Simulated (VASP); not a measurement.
# AlP in VASP: single point with PBE+D3(BJ)

Aim: the single point of AlP with PBE+D3(BJ).

Everything below comes from runs of VASP 6.6.1. Logs are shortened: lines on timing, memory, paths and dates and some standing lists are left out, and cuts for length are marked.

## Step 1: The cell of the first run

The cell holds a slab with vacuum, 4 atoms: a = 3.926 Å, b = 3.926 Å, c = 17.518 Å, α = 90.00°, β = 90.00°, γ = 120.00°.

## Step 2: Single point, PBE+D3(BJ)

File INCAR:

```
PREC = Accurate
ENCUT = 400
EDIFF = 1E-6
ISMEAR = 0
SIGMA = 0.05
LREAL = False
LASPH = True
NELM = 120
ALGO = Normal
ISIF = 2
LWAVE = False
LCHARG = False
LDIPOL = True
IDIPOL = 3
DIPOL = 0.5 0.5 0.367
GGA = PE
IVDW = 12
NBANDS = 16
GGA_COMPAT = False
NELMDL = -8
```

File KPOINTS:

```
regular mesh
0
Gamma
  9 9 1
```

File POSCAR:

```
AlP
1.0
    3.9263056458      0.0000000000      0.0000000000
   -1.9631528229      3.4002804323      0.0000000000
    0.0000000000      0.0000000000     17.5175017991
Al P
2 2
Direct
    0.3333333333      0.6666666667      0.2573854966
    0.3333333333      0.6666666667      0.4776652456
    0.6666666667      0.3333333333      0.2568859448
    0.6666666667      0.3333333333      0.4771656938
```

Potentials or basis: VASP PAW PBE potentials, release 64 (Al, P).

Launch:

```sh
> cat potpaw_PBE.64/Al/POTCAR potpaw_PBE.64/P/POTCAR > POTCAR
> mpirun -np 1 vasp_std > vasp.out
```

OUTCAR:

```text
PREC = Accurate
   ENCUT = 400
   EDIFF = 1E-6
   ISMEAR = 0
   LREAL = False
   LASPH = True
   NELM = 120
   ISIF = 2
   GGA = PE
   IVDW = 12
   NELMDL = -8
 IVDW          = 12

 ion  position               nearest neighbor table
   1  0.333  0.667  0.257-   3 2.27   3 2.27   3 2.27
   2  0.333  0.667  0.478-   4 2.27   4 2.27   4 2.27
   3  0.667  0.333  0.257-   1 2.27   1 2.27   1 2.27
   4  0.667  0.333  0.477-   2 2.27   2 2.27   2 2.27

  LATTYP: Found a hexagonal cell.
 ALAT       =     3.9263056458
 C/A-ratio  =     4.4615736469

  Lattice vectors:

 A1 = (   3.9263056458,   0.0000000000,   0.0000000000)
 A2 = (  -1.9631528229,   3.4002804323,   0.0000000000)
 A3 = (   0.0000000000,   0.0000000000,  17.5175017991)

Analysis of symmetry for initial positions (statically):
=====================================================================
 Subroutine PRICEL returns:
 Original cell was already a primitive cell.

 Routine SETGRP: Setting up the symmetry group for a
 hexagonal supercell.

 Subroutine GETGRP returns: Found  6 space group operations
 (whereof  6 operations were pure point group operations)
 out of a pool of 24 trial point group operations.

The static configuration has the point symmetry C_3v.

Analysis of symmetry for dynamics (positions and initial velocities):
=====================================================================
 Subroutine PRICEL returns:
 Original cell was already a primitive cell.

 Routine SETGRP: Setting up the symmetry group for a
 hexagonal supercell.

 Subroutine GETGRP returns: Found  6 space group operations
 (whereof  6 operations were pure point group operations)
 out of a pool of 24 trial point group operations.

The dynamic configuration has the point symmetry C_3v.

 Subroutine INISYM returns: Found  6 space group operations
 (whereof  6 operations are pure point group operations),
 and found     1 'primitive' translations

----------------------------------------------------------------------------------------

                                     Primitive cell

  volume of cell :     233.8681

  direct lattice vectors                    reciprocal lattice vectors
     3.926305646  0.000000000  0.000000000     0.254692347  0.147046695  0.000000000
    -1.963152823  3.400280432  0.000000000     0.000000000  0.294093390  0.000000000
     0.000000000  0.000000000 17.517501799     0.000000000  0.000000000  0.057085766

  length of vectors
     3.926305646  3.926305646 17.517501799     0.294093390  0.294093390  0.057085766

  position of ions in fractional coordinates (direct lattice)
     0.333333333  0.666666667  0.257385497
     0.333333333  0.666666667  0.477665246
     0.666666667  0.333333333  0.256885945
     0.666666667  0.333333333  0.477165694

  ion indices of the primitive-cell ions
   primitive index   ion index
                 1           1
                 2           2
                 3           3
                 4           4

----------------------------------------------------------------------------------------

 KPOINTS: regular mesh

Automatic generation of k-mesh.
 Grid dimensions read from file:
 generate k-points for:    9    9    1

 Generating k-lattice:

  Cartesian coordinates                     Fractional coordinates (reciprocal lattice)
     0.028299150  0.016338522  0.000000000     0.111111111  0.000000000  0.000000000
     0.000000000  0.032677043  0.000000000     0.000000000  0.111111111  0.000000000
     0.000000000  0.000000000  0.057085766     0.000000000  0.000000000  1.000000000

  Length of vectors
     0.032677043  0.032677043  0.057085766

  Shift w.r.t. Gamma in fractional coordinates (k-lattice)
     0.000000000  0.000000000  0.000000000

 Subroutine IBZKPT returns following result:
 ===========================================

 Found     12 irreducible k-points:

 Following reciprocal coordinates:
            Coordinates               Weight
  0.000000  0.000000  0.000000      1.000000
  0.111111 -0.000000  0.000000      6.000000
  0.222222 -0.000000  0.000000      6.000000
  0.333333 -0.000000  0.000000      6.000000
  0.444444 -0.000000  0.000000      6.000000
  0.111111  0.111111  0.000000      6.000000
  0.222222  0.111111  0.000000     12.000000
  0.333333  0.111111  0.000000     12.000000
  0.444444  0.111111  0.000000      6.000000
  0.222222  0.222222  0.000000      6.000000
  0.333333  0.222222  0.000000     12.000000
  0.333333  0.333333  0.000000      2.000000
   k-points           NKPTS =     12   k-points in BZ     NKDIM =     12   number of bands    NBANDS=     16
   number of dos      NEDOS =    301   number of ions     NIONS =      4
   total plane-waves  NPLWV =  94080
   dimension x,y,z NGX =    28 NGY =   28 NGZ =  120
   dimension x,y,z NGXF=    56 NGYF=   56 NGZF=  240
   ions per type =               2   2
   NGX,Y,Z   is equivalent  to a cutoff of  11.86, 11.86, 11.39 a.u.
   NGXF,Y,Z  is equivalent  to a cutoff of  23.71, 23.71, 22.78 a.u.
 SYSTEM =  unknown system
   PREC   = accura    normal or accurate (medium, high low for compatibility)
   ISTART =      0    job   : 0-new  1-cont  2-samecut
   ICHARG =      2    charge: 1-file 2-atom 10-const
   ISPIN  =      1    spin polarized calculation?
   LNONCOLLINEAR =      F non collinear calculations
   LSORBIT =      F    spin-orbit coupling
   LASPH  =      T    aspherical Exc in radial PAW
   ENCUT  =  400.0 eV  29.40 Ry    5.42 a.u.   6.40  6.40 28.57*2*pi/ulx,y,z
   NELM   =    120;   NELMIN=  2; NELMDL= -8     # of ELM steps
   EDIFF  = 0.1E-05   stopping-criterion for ELM
   LREAL  =      F    real-space projection
   EDIFFG = 0.1E-04   stopping-criterion for IOM
   NSW    =      0    number of steps for IOM
   IBRION =     -1    ionic relax: 0-MD 1-quasi-New 2-CG
   NFREE  =      0    steps in history (QN), initial steepest desc. (CG)
   ISIF   =      2    stress and relaxation
   ISYM   =      2    0-nonsym 1-usesym 2-fastsym
   POTIM  = 0.5000    time-step for ionic-motion
   TEBEG  =    0.0;   TEEND  =   0.0 temperature during run
   PSTRESS=    0.0 pullay stress
   NELECT =      16.0000    total number of electrons
   NUPDOWN=      -1.0000    fix difference up-down
   EMIN   =  10.00;   EMAX   =-10.00  energy-range for DOS
   EFERMI =   0.00;   METHOD = LEGACY
   ISMEAR =     0;   SIGMA  =   0.05  broadening in eV -4-tet -1-fermi 0-gaus
   EFERMI_NEDOS =   21; number of points for ismear=-14 and -15
   IALGO  =     38    algorithm
   IMIX   =      4    mixing-type and parameters
     AMIX     =   0.40;   BMIX     =  1.00
     AMIX_MAG =   1.60;   BMIX_MAG =  1.00
  volume/ion in A,a.u.               =      58.47       394.55
  Fermi-wavevector in a.u.,A,eV,Ry     =   0.669563  1.265290  6.099682  0.448314
  Thomas-Fermi vector in A             =   1.744815
   LORBIT       =      0    0 simple, 1 ext, 2 COOP (PROOUT), +10 PAW based schemes
   GGA     = PE    functional components
   LHFCALC =     F    Hartree Fock is set to
   AEXX    =    0.0000 exact exchange contribution
   IVDW    =    12    specifies the selected vdW correction
   LEPSILON=     F    determine dielectric tensor
   LRPA    =     F    only Hartree local field effects (RPA)
 non-spin polarized calculation
 Gauss-broadening in eV      SIGMA  =   0.05
  energy-cutoff  :      400.00
  volume of cell :      233.87
 maximum number of plane-waves:      4281
 NGX is ok and might be reduce to    28
   NGX = 13   NGY = 13   NGZ = 57

 number of electron      16.0000000 magnetization

 dipolmoment           0.000000      0.000000     -0.003246 electrons x Angstroem

 Free energy of the ion-electron system (eV)
  ---------------------------------------------------
  ext. energy  EPLUGINS =         0.00000000
  ---------------------------------------------------
  free energy    TOTEN  =       -18.50073824 eV

  energy without entropy =      -18.50073824  energy(sigma->0) =      -18.50073824

 E-fermi :  -1.1243     XC(G=0):  -4.1470

 val. band max:       -1.3748483725   @ k =   0.3333   0.3333   0.0000
 cond. band min:      -0.1689472681   @ k =   0.3333   0.3333   0.0000
 fundamental gap:      1.2059011045
 Fermi energy:        -1.1242677242

 k-point     1 :       0.0000    0.0000    0.0000
  band No.  band energies     occupation
      1     -12.6422      2.00000
      2     -12.4255      2.00000
      3      -4.5119      2.00000
      4      -3.1161      2.00000
      5      -2.9103      2.00000
      6      -2.9103      2.00000
[... 8 lines left out ...]
     15       2.7733      0.00000
     16       3.1335      0.00000

 k-point     2 :       0.1111   -0.0000    0.0000
  band No.  band energies     occupation
      1     -12.5301      2.00000
      2     -12.3156      2.00000
      3      -4.3952      2.00000
      4      -3.7026      2.00000
      5      -3.5421      2.00000
      6      -3.0695      2.00000
[... 8 lines left out ...]
     15       3.1999      0.00000
     16       3.3103      0.00000

 k-point     3 :       0.2222   -0.0000    0.0000
  band No.  band energies     occupation
      1     -12.2115      2.00000
      2     -12.0041      2.00000
      3      -5.1317      2.00000
      4      -4.8892      2.00000
      5      -3.9985      2.00000
      6      -3.4117      2.00000
[... 8 lines left out ...]
     15       4.1103      0.00000
     16       4.2245      0.00000
[... 134 lines left out ...]
 k-point    11 :       0.3333    0.2222    0.0000
  band No.  band energies     occupation
      1     -11.1980      2.00000
      2     -11.0265      2.00000
      3      -7.1197      2.00000
      4      -6.8244      2.00000
      5      -5.1395      2.00000
      6      -4.9295      2.00000
[... 8 lines left out ...]
     15       4.7499      0.00000
     16       5.2932      0.00000

 k-point    12 :       0.3333    0.3333    0.0000
  band No.  band energies     occupation
      1     -11.0759      2.00000
      2     -10.9106      2.00000
      3      -7.1535      2.00000
      4      -6.8500      2.00000
      5      -5.5332      2.00000
      6      -5.3147      2.00000
[... 8 lines left out ...]
     15       4.6354      0.00000
     16       4.9701      0.00000

------------------------ aborting loop because EDIFF is reached ----------------------------------------

 vacuum level on the upper side and lower side of the slab       (xc-potential included)        -0.174        -0.133

 Edisp (eV)   -0.70465

 E8    (eV) :    -0.3008

  FORCE on cell =-STRESS in cart. coord.  units (eV):
  Direction    XX          YY          ZZ          XY          YZ          ZX
  --------------------------------------------------------------------------------------
  -------------------------------------------------------------------------------------
  Total      -0.42904    -0.42904     1.07948     0.00000     0.00000     0.00000
  in kB      -2.93923    -2.93923     7.39526     0.00000     0.00000     0.00000
  external pressure =        0.51 kB  Pullay stress =        0.00 kB

 VOLUME and BASIS-vectors are now :
 -----------------------------------------------------------------------------
  energy-cutoff  :      400.00
  volume of cell :      233.87
      direct lattice vectors                 reciprocal lattice vectors
     3.926305646  0.000000000  0.000000000     0.254692347  0.147046695  0.000000000
    -1.963152823  3.400280432  0.000000000     0.000000000  0.294093390  0.000000000
     0.000000000  0.000000000 17.517501799     0.000000000  0.000000000  0.057085766

 POSITION                                       TOTAL-FORCE (eV/Angst)
 -----------------------------------------------------------------------------------
     -0.00000      2.26685      4.50875        -0.000000      0.000000     -0.114061
     -0.00000      2.26685      8.36750         0.000000      0.000000      0.113848
      1.96315      1.13343      4.50000         0.000000      0.000000     -0.171041
      1.96315      1.13343      8.35875         0.000000     -0.000000      0.171253
 -----------------------------------------------------------------------------------
    total drift:                               -0.000000      0.000000     -0.000160

  FREE ENERGIE OF THE ION-ELECTRON SYSTEM (eV)
  ---------------------------------------------------
  free  energy   TOTEN  =       -19.2053893415 eV

  energy  without entropy=      -19.2053893415  energy(sigma->0) =      -19.20538934

 vacuum level on the upper side and lower side of the slab         3.369         3.411
```

It took 49 s on 1 thread of Intel Xeon Platinum 8124M at 3.00GHz (Skylake/Cascade Lake), shared host; peak memory 0.29 GiB.

What came out:

```
Free energy                : -19.2054 eV
Largest force              : 0.171 eV/Å
Band gap on the k mesh     : 1.21 eV
Dispersion energy per atom : -0.176 eV
```

Forces on the atoms (eV/Å):
```
Al   0.000  0.000 -0.114
Al   0.000  0.000  0.114
P    0.000  0.000 -0.171
P    0.000  0.000  0.171
```

Levels at points of the mesh, in eV from the valence-band top:
```csv
k point,band 5,band 6,band 7,band 8,band 9,band 10,band 11,band 12
"(0.00, 0.00, 0.00)",-1.54,-1.54,-1.42,-1.42,1.47,2.32,3.90,3.90
```
